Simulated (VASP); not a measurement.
# TaF3 (Pm-3m) in VASP: a series of runs

TaF3 is run at these levels: PBE+U; tasks: single point.

Program: VASP 6.6.1. These are calculated values, not measurements. Logs are shortened: lines on timing, memory, paths and dates and some standing lists are left out, and cuts for length are marked.

### 1 The cell of the first run

The structure is cubic, space group Pm-3m (No. 221). The conventional cell has a = 3.901 Å, b = 3.901 Å, c = 3.901 Å, α = 90.00°, β = 90.00°, γ = 90.00°. Within 2.6 Å of Ta (site symmetry m-3m) lie 6 F at 1.95 Å. Within 2.6 Å of F (site symmetry 4/mmm) lie 2 Ta at 1.95 Å. F (site symmetry 4/mmm) has 2 Ta at 1.95 Å within 2.6 Å.

### 2 Single point, PBE+U, collinear spin

File INCAR:

```
ALGO = Normal
EDIFF = 1E-6
ENCUT = 600
GGA = PE
GGA_COMPAT = False
ISIF = 2
ISMEAR = 0
ISPIN = 2
LASPH = True
LCHARG = False
LDAU = True
LDAUJ = 0 0
LDAUL = 2 -1
LDAUPRINT = 1
LDAUTYPE = 2
LDAUU = 8 0
LMAXMIX = 4
LORBIT = 11
LREAL = False
LWAVE = False
MAGMOM = 0.84 -0.84 0.05 0.05 0 -0.05 -0.05 0
NBANDS = 46
NELM = 200
PREC = Accurate
SIGMA = 0.05
```

File KPOINTS:

```
k-points
0
Gamma
  5 5 3
```

File POSCAR:

```
TaF3
1.0
    3.9012005900      0.0000000000      0.0000000000
    0.0000000000      3.9012005900      0.0000000000
    0.0000000000      0.0000000000      7.8024011800
Ta F
2 6
Direct
    0.0000000000      0.0000000000      0.0000000000
    0.0000000000      0.0000000000      0.5000000000
    0.5000000000      0.0000000000      0.0000000000
    0.0000000000      0.5000000000      0.0000000000
    0.0000000000      0.0000000000      0.2500000000
    0.5000000000      0.0000000000      0.5000000000
    0.0000000000      0.5000000000      0.5000000000
    0.0000000000      0.0000000000      0.7500000000
```

Potentials or basis: VASP PAW PBE potentials, release 64 (Ta_pv, F).

The run is started by

```sh
cat potpaw_PBE.64/Ta_pv/POTCAR potpaw_PBE.64/F/POTCAR > POTCAR
mpirun -np 1 vasp_std > vasp.out
```

OUTCAR:

```text
EDIFF = 1E-6
   ENCUT = 600
   GGA = PE
   ISIF = 2
   ISMEAR = 0
   ISPIN = 2
   LASPH = True
   LORBIT = 11
   LREAL = False
   NELM = 200
   PREC = Accurate

 ion  position               nearest neighbor table
   1  0.000  0.000  0.000-   3 1.95   4 1.95   5 1.95   8 1.95   4 1.95   3 1.95
   2  0.000  0.000  0.500-   5 1.95   6 1.95   7 1.95   8 1.95   7 1.95   6 1.95
   3  0.500  0.000  0.000-   1 1.95   1 1.95
   4  0.000  0.500  0.000-   1 1.95   1 1.95
   5  0.000  0.000  0.250-   1 1.95   2 1.95
   6  0.500  0.000  0.500-   2 1.95   2 1.95
   7  0.000  0.500  0.500-   2 1.95   2 1.95
   8  0.000  0.000  0.750-   1 1.95   2 1.95

  LATTYP: Found a simple tetragonal cell.
 ALAT       =     3.9012005900
 C/A-ratio  =     2.0000000000

  Lattice vectors:

 A1 = (   3.9012005900,   0.0000000000,   0.0000000000)
 A2 = (   0.0000000000,   3.9012005900,   0.0000000000)
 A3 = (   0.0000000000,   0.0000000000,   7.8024011800)

Analysis of symmetry for initial positions (statically):
=====================================================================
 Subroutine PRICEL returns following result:

  LATTYP: Found a simple cubic cell.
 ALAT       =     3.9012005900
[... 12 lines left out ...]
 Subroutine GETGRP returns: Found 16 space group operations
 (whereof 16 operations were pure point group operations)
 out of a pool of 16 trial point group operations.

The static configuration has the point symmetry D_4h.

Analysis of symmetry for dynamics (positions and initial velocities):
=====================================================================
 Subroutine PRICEL returns following result:

  LATTYP: Found a simple cubic cell.
 ALAT       =     3.9012005900
[... 12 lines left out ...]
 Subroutine GETGRP returns: Found 16 space group operations
 (whereof 16 operations were pure point group operations)
 out of a pool of 16 trial point group operations.

The dynamic configuration has the point symmetry D_4h.

Analysis of structural, dynamic, and magnetic symmetry:
=====================================================================
 Subroutine PRICEL returns following result:

  LATTYP: Found a simple cubic cell.
 ALAT       =     3.9012005900
[... 12 lines left out ...]
 Subroutine GETGRP returns: Found 16 space group operations
 (whereof 16 operations were pure point group operations)
 out of a pool of 16 trial point group operations.

The overall configuration has the point symmetry D_4h.

 Subroutine INISYM returns: Found 16 space group operations
 (whereof 16 operations are pure point group operations),
 and found     2 'primitive' translations

----------------------------------------------------------------------------------------

                                     Primitive cell

  volume of cell :      59.3738

  direct lattice vectors                    reciprocal lattice vectors
     3.901200590  0.000000000  0.000000000     0.256331346  0.000000000  0.000000000
     0.000000000  3.901200590  0.000000000     0.000000000  0.256331346  0.000000000
     0.000000000  0.000000000  3.901200590     0.000000000  0.000000000  0.256331346

  length of vectors
     3.901200590  3.901200590  3.901200590     0.256331346  0.256331346  0.256331346

[... 143 lines left out ...]
  o =  0.1681  v =  0.0000 -0.0000  0.0000  0.0000  1.0000  0.0000  0.0000  0.0000  0.0000  0.0000      0.0000  0.0000  0.0000  0.0000  0.0000  0.0000  0.0000  0.0000  0.0000  0.0000
  o =  0.1702  v =  0.0000 -0.0000  1.0000  0.0000 -0.0000  0.0000  0.0000  0.0000  0.0000  0.0000      0.0000  0.0000  0.0000  0.0000  0.0000  0.0000  0.0000  0.0000  0.0000  0.0000
  o =  0.5005  v =  0.0000  0.0395 -0.0000  0.9992 -0.0000  0.0000  0.0000  0.0000  0.0000  0.0000      0.0000  0.0000  0.0000  0.0000  0.0000  0.0000  0.0000  0.0000  0.0000  0.0000
  o =  0.5005  v =  0.0000  0.9992  0.0000 -0.0395  0.0000  0.0000  0.0000  0.0000  0.0000  0.0000      0.0000  0.0000  0.0000  0.0000  0.0000  0.0000  0.0000  0.0000  0.0000  0.0000
  o =  0.7298  v =  1.0000  0.0000  0.0000  0.0000  0.0000  0.0000  0.0000  0.0000  0.0000  0.0000      0.0000  0.0000  0.0000  0.0000  0.0000  0.0000  0.0000  0.0000  0.0000  0.0000

atom =   2  type =  1  l = 2

 onsite density matrix

spin component  1

  0.0394  0.0000  0.0000  0.0000 -0.0000
  0.0000  0.0477 -0.0000 -0.0000  0.0000
  0.0000 -0.0000  0.1593 -0.0000 -0.0000
  0.0000 -0.0000 -0.0000  0.0477  0.0000
 -0.0000  0.0000 -0.0000  0.0000  0.1593

spin component  2

  0.7298 -0.0000 -0.0000 -0.0000  0.0000
 -0.0000  0.5005 -0.0000  0.0000 -0.0000
 -0.0000 -0.0000  0.1702  0.0000 -0.0000
 -0.0000  0.0000  0.0000  0.5005 -0.0000
  0.0000 -0.0000 -0.0000 -0.0000  0.1681

 occupancies and eigenvectors

  o =  0.0394  v =  1.0000  0.0000  0.0000  0.0000  0.0000  0.0000  0.0000  0.0000  0.0000  0.0000      0.0000  0.0000  0.0000  0.0000  0.0000  0.0000  0.0000  0.0000  0.0000  0.0000
  o =  0.0477  v =  0.0000  0.9860 -0.0000 -0.1668 -0.0000  0.0000  0.0000  0.0000  0.0000  0.0000      0.0000  0.0000  0.0000  0.0000  0.0000  0.0000  0.0000  0.0000  0.0000  0.0000
  o =  0.0477  v =  0.0000 -0.1668 -0.0000 -0.9860 -0.0000  0.0000  0.0000  0.0000  0.0000  0.0000      0.0000  0.0000  0.0000  0.0000  0.0000  0.0000  0.0000  0.0000  0.0000  0.0000
  o =  0.1593  v =  0.0000  0.0000  0.0000 -0.0000  1.0000  0.0000  0.0000  0.0000  0.0000  0.0000      0.0000  0.0000  0.0000  0.0000  0.0000  0.0000  0.0000  0.0000  0.0000  0.0000
  o =  0.1593  v =  0.0000  0.0000  1.0000 -0.0000 -0.0000  0.0000  0.0000  0.0000  0.0000  0.0000      0.0000  0.0000  0.0000  0.0000  0.0000  0.0000  0.0000  0.0000  0.0000  0.0000
  o =  0.1681  v =  0.0000  0.0000  0.0000  0.0000  0.0000  0.0000 -0.0000 -0.0000 -0.0000  1.0000      0.0000  0.0000  0.0000  0.0000  0.0000  0.0000  0.0000  0.0000  0.0000  0.0000
  o =  0.1702  v =  0.0000  0.0000  0.0000  0.0000  0.0000  0.0000  0.0000  1.0000 -0.0000  0.0000      0.0000  0.0000  0.0000  0.0000  0.0000  0.0000  0.0000  0.0000  0.0000  0.0000
  o =  0.5005  v =  0.0000  0.0000  0.0000  0.0000  0.0000  0.0000 -0.7181 -0.0000 -0.6960 -0.0000      0.0000  0.0000  0.0000  0.0000  0.0000  0.0000  0.0000  0.0000  0.0000  0.0000
  o =  0.5005  v =  0.0000  0.0000  0.0000  0.0000  0.0000  0.0000  0.6960 -0.0000 -0.7181 -0.0000      0.0000  0.0000  0.0000  0.0000  0.0000  0.0000  0.0000  0.0000  0.0000  0.0000
  o =  0.7298  v =  0.0000  0.0000  0.0000  0.0000  0.0000  1.0000  0.0000  0.0000  0.0000  0.0000      0.0000  0.0000  0.0000  0.0000  0.0000  0.0000  0.0000  0.0000  0.0000  0.0000

 number of electron      63.9999914 magnetization      -0.0000000

 Free energy of the ion-electron system (eV)
  ---------------------------------------------------
  ext. energy  EPLUGINS =         0.00000000
  ---------------------------------------------------
  free energy    TOTEN  =       -40.14270310 eV

  energy without entropy =      -40.13806428  energy(sigma->0) =      -40.14038369

 E-fermi :   4.3184     XC(G=0):  -8.9766

 val. band max:        4.2818487975   @ k =   0.4000   0.2000   0.3333
 cond. band min:       4.4421594181   @ k =   0.4000   0.4000   0.3333
 fundamental gap:      0.1603106206
 Fermi energy:         4.3183705730

 spin component 1

 k-point     1 :       0.0000    0.0000    0.0000
  band No.  band energies     occupation
      1     -33.0534      1.00000
      2     -32.7082      1.00000
      3     -32.7079      1.00000
      4     -32.0432      1.00000
      5     -31.5834      1.00000
      6     -31.5834      1.00000
[... 553 lines left out ...]
     43      11.6689      0.00000
     44      12.2953      0.00000
 Fermi energy:         4.3183705730

 spin component 2

 k-point     1 :       0.0000    0.0000    0.0000
  band No.  band energies     occupation
      1     -33.0534      1.00000
      2     -32.7082      1.00000
      3     -32.7079      1.00000
      4     -32.0432      1.00000
      5     -31.5834      1.00000
      6     -31.5834      1.00000
[... 553 lines left out ...]
     43      11.6689      0.00000
     44      12.2953      0.00000
 [bands above 44 left out]

------------------------ aborting loop because EDIFF is reached ----------------------------------------

  FORCE on cell =-STRESS in cart. coord.  units (eV):
  Direction    XX          YY          ZZ          XY          YZ          ZX
  --------------------------------------------------------------------------------------
  -------------------------------------------------------------------------------------
  Total       31.0340454     31.0340454     32.2655182      0.0000000      0.0000000      0.0000000
  in kB      418.7204138    418.7204138    435.3358047      0.0000000      0.0000000      0.0000000
  external PRESSURE =     424.2588775 kB  Pullay stress =       0.0000000 kB

 VOLUME and BASIS-vectors are now :
 -----------------------------------------------------------------------------
  energy-cutoff  :      600.00
  volume of cell :      118.75
      direct lattice vectors                 reciprocal lattice vectors
     3.901200590  0.000000000  0.000000000     0.256331346  0.000000000  0.000000000
     0.000000000  3.901200590  0.000000000     0.000000000  0.256331346  0.000000000
     0.000000000  0.000000000  7.802401180     0.000000000  0.000000000  0.128165673

 POSITION                                       TOTAL-FORCE (eV/Angst)
 -----------------------------------------------------------------------------------
      0.00000      0.00000      0.00000         0.000000     -0.000000      0.000000
      0.00000      0.00000      3.90120         0.000000     -0.000000     -0.000000
      1.95060      0.00000      0.00000         0.000000      0.000000      0.000000
      0.00000      1.95060      0.00000        -0.000000     -0.000000      0.000000
      0.00000      0.00000      1.95060         0.000000     -0.000000      0.000000
      1.95060      0.00000      3.90120         0.000000      0.000000     -0.000000
      0.00000      1.95060      3.90120        -0.000000     -0.000000      0.000000
      0.00000      0.00000      5.85180         0.000000     -0.000000      0.000000
 -----------------------------------------------------------------------------------
    total drift:                                0.000000      0.000000     -0.000000

  FREE ENERGIE OF THE ION-ELECTRON SYSTEM (eV)
  ---------------------------------------------------
  free  energy   TOTEN  =       -40.1427031030 eV

  energy  without entropy=      -40.1380642816  energy(sigma->0) =      -40.14038369

 total charge

# of ion       s       p       d       tot
------------------------------------------
    1        0.262   6.259   2.473   8.994
    2        0.262   6.259   2.473   8.994
    3        1.735   4.461   0.000   6.196
    4        1.735   4.461   0.000   6.196
    5        1.735   4.470   0.000   6.206
    6        1.735   4.461   0.000   6.196
    7        1.735   4.461   0.000   6.196
    8        1.735   4.470   0.000   6.206
--------------------------------------------------
tot         10.935  39.302   4.947  55.184

 magnetization (x)

# of ion       s       p       d       tot
------------------------------------------
    1        0.012   0.010   1.599   1.621
    2       -0.012  -0.010  -1.599  -1.621
    3       -0.001  -0.002   0.000  -0.003
    4       -0.001  -0.002   0.000  -0.003
    5        0.000   0.000   0.000   0.000
    6        0.001   0.002   0.000   0.003
    7        0.001   0.002   0.000   0.003
    8        0.000   0.000   0.000   0.000
--------------------------------------------------
tot          0.000   0.000   0.000   0.000
```

It took 5.6 min on 1 thread of Oxide Virtual Turin-like, shared host; peak memory 0.31 GiB.

What came out:

- Free energy: -40.1427 eV
- Pressure: 42.4 GPa
- Band gap on the k mesh: zero (filled and empty bands overlap)
- Net moment: 0.00 μB per cell
- Site moments: Ta +1.62, -1.62; F -0.00, +0.00 (each value once) μB
- Valence electrons inside the program's atomic spheres: Ta 8.99; F 6.20, 6.21 (each value once)

Levels at points of the mesh, in eV from the Fermi level:
Spin up:
```csv
k point,band 30,band 31,band 32,band 33,band 34,band 35
"(0.00, 0.00, 0.00)",-8.14,-2.90,-0.71,-0.71,0.24,3.14
```
Spin down:
```
           k point  band 28  band 29  band 30  band 31  band 32  band 33  band 34  band 35  band 36  band 37
(0.00, 0.00, 0.00)    -8.20    -8.14    -8.14    -2.90    -0.71    -0.71     0.24     3.14     3.21     3.28
```

Eigenvalues of the final occupation matrices:
| site | spin | trace | eigenvalues |
| --- | --- | --- | --- |
| site 1 d | 1 | 2.07 | 0.17 0.17 0.50 0.50 0.73 |
| site 1 d | 2 | 0.45 | 0.04 0.05 0.05 0.16 0.16 |
| site 2 d | 1 | 0.45 | 0.04 0.05 0.05 0.16 0.16 |
| site 2 d | 2 | 2.07 | 0.17 0.17 0.50 0.50 0.73 |

Caveat: the cell stands under pressure; spin-orbit coupling is left out, which moves the levels of the heavy elements.

### 3 Single point, PBE+U, collinear spin

File INCAR:

```
SYSTEM = TaF3
PREC = Accurate
ENCUT = 600
EDIFF = 1E-6
ISMEAR = 0
SIGMA = 0.05
LREAL = .FALSE.
LASPH = .TRUE.
NELM = 200
ALGO = Normal
ISIF = 2
LWAVE = .FALSE.
LCHARG = .TRUE.
ISPIN = 2
MAGMOM = 0 -0.85 0.01 0.01 -0.03 -0.06 -0.06 -0.03
LORBIT = 11
LMAXMIX = 4
LDAU = .TRUE.
LDAUTYPE = 2
LDAUL = 2 -1
LDAUU = 8 0
LDAUJ = 0 0
LDAUPRINT = 1
GGA = PE
LELF = .TRUE.
LVHAR = .TRUE.
NBANDS = 46
GGA_COMPAT = .FALSE.
```

File KPOINTS:

```
Automatic mesh
0
G
  5 5 3
  0 0 0
```

POSCAR is that of step 2.

Potentials or basis: VASP PAW PBE potentials, release 64 (Ta_pv, F).

The run is started by

```sh
cat potpaw_PBE.64/Ta_pv/POTCAR potpaw_PBE.64/F/POTCAR > POTCAR
mpirun -np 1 vasp_std > vasp.out
```

It took 6.9 min on 1 thread of Oxide Virtual Turin-like, shared host; peak memory 0.31 GiB.

It converged, with:

```
Free energy                                           : -41.0015 eV
Pressure                                              : 44.9 GPa
Net moment                                            : 0.05 μB per cell
Site moments                                          : Ta +1.65, -1.59; F +0.02, -0.01 (each value once) μB
Valence electrons inside the program's atomic spheres : Ta 9.03, 8.98; F 6.22, 6.21, 6.20 (each value once)
```

Stress tensor (GPa, compression positive):
```
44.32  0.00  0.00
 0.00 44.32  0.00
 0.00  0.00 45.99
```

Levels at points of the mesh, in eV from the Fermi level:
Spin up:
```csv
k point,band 29,band 30,band 31,band 32,band 33,band 34,band 35,band 36
"(0.00, 0.00, 0.00)",-8.42,-8.42,-3.52,-3.52,-0.40,0.63,2.56,2.68
```
Spin down:
```
           k point  band 30  band 31  band 32  band 33  band 34  band 35
(0.00, 0.00, 0.00)    -8.54    -4.27    -0.65    -0.65    -0.38     1.52
```

Eigenvalues of the final occupation matrices:
```tsv
site	spin	trace	eigenvalues
site 1 d	1	2.10	0.05 0.17 0.17 0.86 0.86
site 1 d	2	0.46	0.04 0.05 0.05 0.16 0.16
site 2 d	1	0.46	0.04 0.05 0.05 0.16 0.16
site 2 d	2	2.04	0.17 0.17 0.41 0.41 0.87
```

Caveat: the cell stands under pressure; spin-orbit coupling is left out, which moves the levels of the heavy elements.

The gap in the log of VASP goes by the Fermi energy; the results here count the filled bands.